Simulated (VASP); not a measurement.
Input of a VASP 6.6.1 run:

File INCAR:

```
PREC = Accurate
ENCUT = 600
EDIFF = 1E-6
ISMEAR = 0
SIGMA = 0.05
LREAL = F
LASPH = T
NELM = 120
ALGO = Normal
ISIF = 2
LWAVE = F
LCHARG = T
GGA = CA
LELF = T
LVHAR = T
NBANDS = 28
GGA_COMPAT = F
```

KPOINTS

```
regular mesh
0
Gamma
  4 4 4
```

POSCAR

```
K3TeF
1.0
    5.4200000000      0.0000000000      0.0000000000
    0.0000000000      5.4200000000      0.0000000000
    0.0000000000      0.0000000000      5.4200000000
Te F K
1 1 3
Direct
    0.0000000000      0.0000000000      0.0000000000
    0.5000000000      0.5000000000      0.5000000000
    0.5000000000      0.5000000000      0.0000000000
    0.5000000000      0.0000000000      0.5000000000
    0.0000000000      0.5000000000      0.5000000000
```

Potentials or basis: VASP PAW LDA potentials, release 64 (Te, F, K_sv).

Run with:

```console
$ cat potpaw_LDA.64/Te/POTCAR potpaw_LDA.64/F/POTCAR potpaw_LDA.64/K_sv/POTCAR > POTCAR
$ mpirun -np 1 vasp_std > vasp.out
```

(1) Estimate the pressure.

(2) Estimate the band gap on the k mesh.

Results:

(1) -3.3 GPa.

(2) 1.86 eV.

Caveat: the cell stands under tension; spin-orbit coupling is left out, which moves the levels of the heavy elements.

Time and hardware: the LDA single point behind this (5 atoms in its input) took 68 s of wall time on one MPI rank of Intel Xeon 8481C. The host was shared with other jobs, which can slow a run.
